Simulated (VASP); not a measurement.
# Li3Ga4H16 (a cell with a defect) in VASP: notebook

The runs below take Li3Ga4H16 (a cell with a defect) through single point, with PBE.

Everything below comes from runs of VASP 6.6.1. Logs are shortened: lines on timing, memory, paths and dates and some standing lists are left out, and cuts for length are marked.

### Step 1. The cell of the first run

The cell holds a defect, 23 atoms: a = 6.425 Å, b = 6.929 Å, c = 6.090 Å, α = 90.00°, β = 90.00°, γ = 90.00°.

### Step 2. Single point, PBE

Contents of INCAR:

```
PREC = Accurate ; ENCUT = 520
EDIFF = 1E-6 ; ISMEAR = -1
SIGMA = 0.05 ; LREAL = Auto
LASPH = T ; NELM = 100
ALGO = Normal ; ISIF = 2
LWAVE = F ; LCHARG = T
GGA = PE ; LELF = T
LVHAR = T ; NBANDS = 56
```

Contents of KPOINTS:

```
regular mesh
0
Gamma
  2 2 2
```

Contents of POSCAR:

```
Li3Ga4H16
1.0
   -6.4247040000      0.0000000000      0.0000000000
    0.0000000000     -6.9288670000      0.0000000000
    0.0000000000      0.0000000000      6.0896900000
Li Ga H
3 4 16
Direct
    0.0331221485      0.5876862696      0.7818296169
    0.5291916951      0.0082120208      0.7684463413
    0.4937036788      0.9366610732      0.2385343096
   -0.0040780089      0.1782398190      0.7368026944
    0.0060080589      0.8255029285      0.2545778192
    0.4914156356      0.6758969396      0.7600879519
    0.4962251957      0.3211347541      0.2408989620
    0.0270362650      0.3546322941      0.5818522782
    0.0515821429      0.6954095092      0.4713047791
    0.1705136921      0.2942039442      1.0065208574
    0.0256821170      0.6581739843      0.1036013327
    0.7117215050      0.5438118526      0.7319584412
    0.6759533202      0.4762972070      0.3018872882
    0.3345523778      0.5202293535      0.2241493409
    0.3162791624      0.5536691641      0.7503994456
    0.5045368627      0.8444815004      0.5799474193
    0.4397556681      0.2314086849      0.4739978554
    0.5925876118      0.8263833034      0.9565347333
    0.5012370998      0.1661454896      0.0427279550
    0.2004294673      0.0833902570      0.7510234511
    0.2232320742      0.9433576947      0.3236946380
    0.8019357779      0.9865682225      0.2392239999
    0.7590699898      0.0515235752      0.7223027773
```

Potentials or basis: VASP PAW PBE potentials, release 64 (Li_sv, Ga_d, H).

Started as:

```sh
cat potpaw_PBE.64/Li_sv/POTCAR potpaw_PBE.64/Ga_d/POTCAR potpaw_PBE.64/H/POTCAR > POTCAR
mpirun -np 1 vasp_std > vasp.out
```

OUTCAR:

```text
PREC = Accurate
   ENCUT = 520
   EDIFF = 1E-6
   ISMEAR = -1
   LREAL = Auto
   LASPH = T
   NELM = 100
   ISIF = 2
   GGA = PE

 ion  position               nearest neighbor table
   1  0.033  0.588  0.782-
   2  0.529  0.008  0.768-  23 1.53  16 1.62   6 2.32
   3  0.494  0.937  0.239-   7 2.66
   4  0.996  0.178  0.737-  20 1.47   8 1.56  23 1.76
   5  0.006  0.826  0.255-  11 1.49   9 1.62  21 1.67  22 1.72
   6  0.491  0.676  0.760-  15 1.41  16 1.60  12 1.69  18 1.71   2 2.32
   7  0.496  0.321  0.241-  17 1.59  19 1.62  13 1.62  14 1.73   3 2.66
   8  0.027  0.355  0.582-   4 1.56
   9  0.052  0.695  0.471-   5 1.62
  10  0.171  0.294  0.007-
  11  0.026  0.658  0.104-   5 1.49
  12  0.712  0.544  0.732-   6 1.69
  13  0.676  0.476  0.302-   7 1.62
  14  0.335  0.520  0.224-   7 1.73
  15  0.316  0.554  0.750-   6 1.41
  16  0.505  0.844  0.580-   6 1.60   2 1.62
  17  0.440  0.231  0.474-   7 1.59
  18  0.593  0.826  0.957-   6 1.71
  19  0.501  0.166  0.043-   7 1.62
  20  0.200  0.083  0.751-   4 1.47
  21  0.223  0.943  0.324-   5 1.67
  22  0.802  0.987  0.239-   5 1.72
  23  0.759  0.052  0.722-   2 1.53   4 1.76

  LATTYP: Found a simple orthorhombic cell.
 ALAT       =     6.0896900000
 B/A-ratio  =     1.0550133094
 C/A-ratio  =     1.1378029095

  Lattice vectors:

 A1 = (   0.0000000000,   0.0000000000,   6.0896900000)
 A2 = (  -6.4247040000,   0.0000000000,   0.0000000000)
 A3 = (   0.0000000000,  -6.9288670000,   0.0000000000)

Analysis of symmetry for initial positions (statically):
=====================================================================
 Subroutine PRICEL returns:
 Original cell was already a primitive cell.

 Routine SETGRP: Setting up the symmetry group for a
 simple orthorhombic supercell.

 Subroutine GETGRP returns: Found  1 space group operations
 (whereof  1 operations were pure point group operations)
 out of a pool of  8 trial point group operations.

The static configuration has the point symmetry C_1 .

Analysis of symmetry for dynamics (positions and initial velocities):
=====================================================================
 Subroutine PRICEL returns:
 Original cell was already a primitive cell.

 Routine SETGRP: Setting up the symmetry group for a
 simple orthorhombic supercell.

 Subroutine GETGRP returns: Found  1 space group operations
 (whereof  1 operations were pure point group operations)
 out of a pool of  8 trial point group operations.

The dynamic configuration has the point symmetry C_1 .

 Subroutine INISYM returns: Found  1 space group operations
 (whereof  1 operations are pure point group operations),
 and found     1 'primitive' translations

----------------------------------------------------------------------------------------

                                     Primitive cell

  volume of cell :     271.0882

  direct lattice vectors                    reciprocal lattice vectors
    -6.424704000  0.000000000  0.000000000    -0.155649194  0.000000000  0.000000000
     0.000000000 -6.928867000  0.000000000     0.000000000 -0.144323740  0.000000000
     0.000000000  0.000000000  6.089690000     0.000000000  0.000000000  0.164211971

  length of vectors
     6.424704000  6.928867000  6.089690000     0.155649194  0.144323740  0.164211971

  position of ions in fractional coordinates (direct lattice)
     0.033122148  0.587686270  0.781829617
     0.529191695  0.008212021  0.768446341
     0.493703679  0.936661073  0.238534310
     0.995921991  0.178239819  0.736802694
     0.006008059  0.825502929  0.254577819
     0.491415636  0.675896940  0.760087952
[... 15 lines left out ...]
     0.801935778  0.986568222  0.239224000
     0.759069990  0.051523575  0.722302777

  ion indices of the primitive-cell ions
   primitive index   ion index
                 1           1
                 2           2
                 3           3
                 4           4
                 5           5
                 6           6
[... 15 lines left out ...]
                22          22
                23          23

----------------------------------------------------------------------------------------

 KPOINTS: regular mesh

Automatic generation of k-mesh.
 Grid dimensions read from file:
 generate k-points for:    2    2    2

 Generating k-lattice:

  Cartesian coordinates                     Fractional coordinates (reciprocal lattice)
    -0.077824597  0.000000000  0.000000000     0.500000000  0.000000000  0.000000000
     0.000000000 -0.072161870  0.000000000     0.000000000  0.500000000  0.000000000
     0.000000000  0.000000000  0.082105986     0.000000000  0.000000000  0.500000000

  Length of vectors
     0.077824597  0.072161870  0.082105986

  Shift w.r.t. Gamma in fractional coordinates (k-lattice)
     0.000000000  0.000000000  0.000000000

 Subroutine IBZKPT returns following result:
 ===========================================

 Found      8 irreducible k-points:

 Following reciprocal coordinates:
            Coordinates               Weight
  0.000000  0.000000  0.000000      1.000000
  0.500000  0.000000  0.000000      1.000000
  0.000000  0.500000  0.000000      1.000000
  0.500000  0.500000  0.000000      1.000000
  0.000000  0.000000  0.500000      1.000000
  0.500000  0.000000  0.500000      1.000000
  0.000000  0.500000  0.500000      1.000000
  0.500000  0.500000  0.500000      1.000000
   k-points           NKPTS =      8   k-points in BZ     NKDIM =      8   number of bands    NBANDS=     56
   number of dos      NEDOS =    301   number of ions     NIONS =     23
   total plane-waves  NPLWV = 124416
   dimension x,y,z NGX =    48 NGY =   54 NGZ =   48
   dimension x,y,z NGXF=    96 NGYF=  108 NGZF=   96
   ions per type =               3   4  16
   NGX,Y,Z   is equivalent  to a cutoff of  12.42, 12.96, 13.10 a.u.
   NGXF,Y,Z  is equivalent  to a cutoff of  24.84, 25.91, 26.21 a.u.
 SYSTEM =  unknown system
   PREC   = accura    normal or accurate (medium, high low for compatibility)
   ISTART =      0    job   : 0-new  1-cont  2-samecut
   ICHARG =      2    charge: 1-file 2-atom 10-const
   ISPIN  =      1    spin polarized calculation?
   LNONCOLLINEAR =      F non collinear calculations
   LSORBIT =      F    spin-orbit coupling
   LASPH  =      T    aspherical Exc in radial PAW
   ENCUT  =  520.0 eV  38.22 Ry    6.18 a.u.  11.95 12.88 11.32*2*pi/ulx,y,z
   NELM   =    100;   NELMIN=  2; NELMDL= -5     # of ELM steps
   EDIFF  = 0.1E-05   stopping-criterion for ELM
   LREAL  =      T    real-space projection
   EDIFFG = 0.1E-04   stopping-criterion for IOM
   NSW    =      0    number of steps for IOM
   IBRION =     -1    ionic relax: 0-MD 1-quasi-New 2-CG
   NFREE  =      0    steps in history (QN), initial steepest desc. (CG)
   ISIF   =      2    stress and relaxation
   ISYM   =      2    0-nonsym 1-usesym 2-fastsym
   POTIM  = 0.5000    time-step for ionic-motion
   TEBEG  =    0.0;   TEEND  =   0.0 temperature during run
   PSTRESS=    0.0 pullay stress
   NELECT =      77.0000    total number of electrons
   NUPDOWN=      -1.0000    fix difference up-down
   EMIN   =  10.00;   EMAX   =-10.00  energy-range for DOS
   EFERMI =   0.00;   METHOD = LEGACY
   ISMEAR =    -1;   SIGMA  =   0.05  broadening in eV -4-tet -1-fermi 0-gaus
   EFERMI_NEDOS =   21; number of points for ismear=-14 and -15
   IALGO  =     38    algorithm
   IMIX   =      4    mixing-type and parameters
     AMIX     =   0.40;   BMIX     =  1.00
     AMIX_MAG =   1.60;   BMIX_MAG =  1.00
  volume/ion in A,a.u.               =      11.79        79.54
  Fermi-wavevector in a.u.,A,eV,Ry     =   1.076139  2.033607 15.756559  1.158074
  Thomas-Fermi vector in A             =   2.212015
   LORBIT       =      0    0 simple, 1 ext, 2 COOP (PROOUT), +10 PAW based schemes
   GGA     = PE    functional components
   LHFCALC =     F    Hartree Fock is set to
   AEXX    =    0.0000 exact exchange contribution
   IVDW    =     0    specifies the selected vdW correction
   LEPSILON=     F    determine dielectric tensor
   LRPA    =     F    only Hartree local field effects (RPA)
 non-spin polarized calculation
  energy-cutoff  :      520.00
  volume of cell :      271.09
 maximum number of plane-waves:      7336
 NGX is ok and might be reduce to    48
   NGX = 23   NGY = 25   NGZ = 23

 number of electron      77.0000012 magnetization

 Free energy of the ion-electron system (eV)
  ---------------------------------------------------
  ext. energy  EPLUGINS =         0.00000000
  ---------------------------------------------------
  free energy    TOTEN  =       -66.85057404 eV

  energy without entropy =      -66.82068225  energy(sigma->0) =      -66.83562815

 E-fermi :  -1.1010     XC(G=0):  -7.6734

 val. band max:       -1.1779242053   @ k =   0.0000   0.5000   0.5000
 cond. band min:      -1.0632936392   @ k =   0.5000   0.0000   0.0000
 fundamental gap:      0.1146305661
 Fermi energy:        -1.1009848005

 k-point     1 :       0.0000    0.0000    0.0000
  band No.  band energies     occupation
      1     -46.2927      2.00000
      2     -46.2648      2.00000
      3     -45.9653      2.00000
      4     -15.0605      2.00000
      5     -15.0117      2.00000
      6     -14.9406      2.00000
[... 42 lines left out ...]
     49       5.2551      0.00000
     50       5.9364      0.00000

 k-point     2 :       0.5000    0.0000    0.0000
  band No.  band energies     occupation
      1     -46.2926      2.00000
      2     -46.2648      2.00000
      3     -45.9653      2.00000
      4     -15.0605      2.00000
      5     -15.0116      2.00000
      6     -14.9406      2.00000
[... 42 lines left out ...]
     49       5.4005      0.00000
     50       5.6545      0.00000

 k-point     3 :       0.0000    0.5000    0.0000
  band No.  band energies     occupation
      1     -46.2927      2.00000
      2     -46.2648      2.00000
      3     -45.9653      2.00000
      4     -15.0605      2.00000
      5     -15.0116      2.00000
      6     -14.9406      2.00000
[... 42 lines left out ...]
     49       5.1078      0.00000
     50       5.5540      0.00000

 k-point     4 :       0.5000    0.5000    0.0000
  band No.  band energies     occupation
      1     -46.2926      2.00000
      2     -46.2648      2.00000
      3     -45.9653      2.00000
      4     -15.0605      2.00000
      5     -15.0117      2.00000
      6     -14.9407      2.00000
[... 42 lines left out ...]
     49       4.9361      0.00000
     50       5.4780      0.00000

 k-point     5 :       0.0000    0.0000    0.5000
  band No.  band energies     occupation
      1     -46.2927      2.00000
      2     -46.2647      2.00000
      3     -45.9653      2.00000
      4     -15.0605      2.00000
      5     -15.0117      2.00000
      6     -14.9407      2.00000
[... 42 lines left out ...]
     49       5.5608      0.00000
     50       5.9663      0.00000

 k-point     6 :       0.5000    0.0000    0.5000
  band No.  band energies     occupation
      1     -46.2926      2.00000
      2     -46.2647      2.00000
      3     -45.9653      2.00000
      4     -15.0604      2.00000
      5     -15.0117      2.00000
      6     -14.9406      2.00000
[... 42 lines left out ...]
     49       5.3507      0.00000
     50       5.5804      0.00000

 k-point     7 :       0.0000    0.5000    0.5000
  band No.  band energies     occupation
      1     -46.2926      2.00000
      2     -46.2647      2.00000
      3     -45.9653      2.00000
      4     -15.0604      2.00000
      5     -15.0117      2.00000
      6     -14.9406      2.00000
[... 42 lines left out ...]
     49       5.1151      0.00000
     50       5.5331      0.00000

 k-point     8 :       0.5000    0.5000    0.5000
  band No.  band energies     occupation
      1     -46.2927      2.00000
      2     -46.2648      2.00000
      3     -45.9654      2.00000
      4     -15.0604      2.00000
      5     -15.0117      2.00000
      6     -14.9407      2.00000
[... 42 lines left out ...]
     49       5.7326      0.00000
     50       5.9987      0.00000
 [bands above 50 left out]

------------------------ aborting loop because EDIFF is reached ----------------------------------------

  FORCE on cell =-STRESS in cart. coord.  units (eV):
  Direction    XX          YY          ZZ          XY          YZ          ZX
  --------------------------------------------------------------------------------------
  -------------------------------------------------------------------------------------
  Total       -1.4139264      3.3368322     -0.4904598      0.9910303      1.5491755      3.3816066
  in kB       -8.3565468     19.7212488     -2.8987012      5.8571584      9.1558920     19.9858733
  external PRESSURE =       2.8220003 kB  Pullay stress =       0.0000000 kB

 VOLUME and BASIS-vectors are now :
 -----------------------------------------------------------------------------
  energy-cutoff  :      520.00
  volume of cell :      271.09
      direct lattice vectors                 reciprocal lattice vectors
    -6.424704000  0.000000000  0.000000000    -0.155649194  0.000000000  0.000000000
     0.000000000 -6.928867000  0.000000000     0.000000000 -0.144323740  0.000000000
     0.000000000  0.000000000  6.089690000     0.000000000  0.000000000  0.164211971

 POSITION                                       TOTAL-FORCE (eV/Angst)
 -----------------------------------------------------------------------------------
     -0.21280     -4.07200      4.76110         0.335008     -0.065411     -0.164538
     -3.39990     -0.05690      4.67960         0.920769     -1.422200      0.291888
     -3.17190     -6.49000      1.45260        -0.082842      0.260453      0.137694
     -6.39850     -1.23500      4.48690         1.540368     -0.194350      0.145570
     -0.03860     -5.71980      1.55030        -0.111835     -1.476974      1.631306
     -3.15720     -4.68320      4.62870        -3.806002     -0.549940      0.133277
[... 15 lines left out ...]
     -5.15220     -6.83580      1.45680        -0.926738      0.863871      0.163262
     -4.87680     -0.35700      4.39860        -2.607170     -1.080150      0.106049
 -----------------------------------------------------------------------------------
    total drift:                               -0.004991      0.000661      0.006690

  FREE ENERGIE OF THE ION-ELECTRON SYSTEM (eV)
  ---------------------------------------------------
  free  energy   TOTEN  =       -66.8505740385 eV

  energy  without entropy=      -66.8206822516  energy(sigma->0) =      -66.83562815
```

It took 2.4 min on 1 thread of AMD EPYC 9R45 (Zen 5), shared host; peak memory 0.35 GiB.

What came out:

| Quantity | Value |
| --- | --- |
| Free energy | -66.8506 eV |
| Largest force | 3.848 eV/Å |
| Band gap on the k mesh | zero (an odd number of electrons rules out a gap without spin polarisation) |

Forces on the atoms (eV/Å):
```
Li   0.335 -0.065 -0.165
Li   0.921 -1.422  0.292
Li  -0.083  0.260  0.138
Ga   1.540 -0.194  0.146
Ga  -0.112 -1.477  1.631
Ga  -3.806 -0.550  0.133
Ga   0.590 -1.226  0.367
H    0.384 -0.438 -0.044
H    0.623 -0.015  0.449
H    0.612 -0.124 -0.176
H    0.011  0.756 -1.505
H    0.694 -0.402  0.112
H   -0.187  0.310 -0.473
H   -0.111  0.836 -0.307
H    2.105  1.410  0.182
H    0.170  0.351 -0.639
H    0.026  0.496 -0.100
H    0.801  0.549 -0.015
H   -0.172 -0.254  0.266
H   -1.351  1.473  0.169
H    0.542 -0.055 -0.731
H   -0.927  0.864  0.163
H   -2.607 -1.080  0.106
```

Levels at points of the mesh, in eV from the Fermi level:
| k point | band 34 | band 35 | band 36 | band 37 | band 38 | band 39 | band 40 | band 41 | band 42 | band 43 |
| --- | --- | --- | --- | --- | --- | --- | --- | --- | --- | --- |
| (0.00, 0.00, 0.00) | -1.59 | -1.51 | -1.46 | -1.16 | -0.58 | 0.16 | 3.10 | 3.18 | 3.64 | 4.10 |
| (0.50, 0.00, 0.00) | -1.85 | -1.59 | -1.24 | -1.14 | -0.70 | 0.04 | 3.32 | 3.63 | 4.04 | 4.39 |
| (0.00, 0.50, 0.00) | -1.86 | -1.76 | -1.59 | -0.90 | -0.77 | -0.13 | 3.37 | 3.89 | 4.19 | 4.67 |
| (0.50, 0.50, 0.00) | -1.90 | -1.54 | -1.26 | -0.82 | -0.64 | -0.08 | 2.97 | 3.76 | 4.16 | 4.45 |
| (0.00, 0.00, 0.50) | -2.02 | -1.60 | -1.46 | -1.16 | -0.76 | -0.18 | 3.24 | 4.11 | 4.29 | 4.74 |
| (0.50, 0.00, 0.50) | -1.81 | -1.62 | -1.34 | -1.11 | -0.44 | 0.14 | 3.52 | 4.46 | 4.70 | 4.92 |
| (0.00, 0.50, 0.50) | -2.16 | -1.43 | -1.31 | -1.23 | -0.69 | -0.08 | 3.55 | 4.18 | 4.74 | 4.86 |
| (0.50, 0.50, 0.50) | -1.29 | -1.21 | -1.14 | -0.94 | -0.37 | 0.20 | 3.04 | 3.79 | 4.05 | 4.42 |

Caveat: the k points lie up to 0.52 Å⁻¹ apart, too coarse for converged energies and pressures of a metal; the cutoff is under 1.25 times the usual one of these potentials, so pressure, stress and relaxed cells hold a basis-set (Pulay) error; an odd number of electrons without spin polarisation forces a metal; a magnetic or distorted state may lie lower.

(Part 1 of 2 ends here.)

The gap in the log of VASP goes by the Fermi energy; the results here count the filled bands.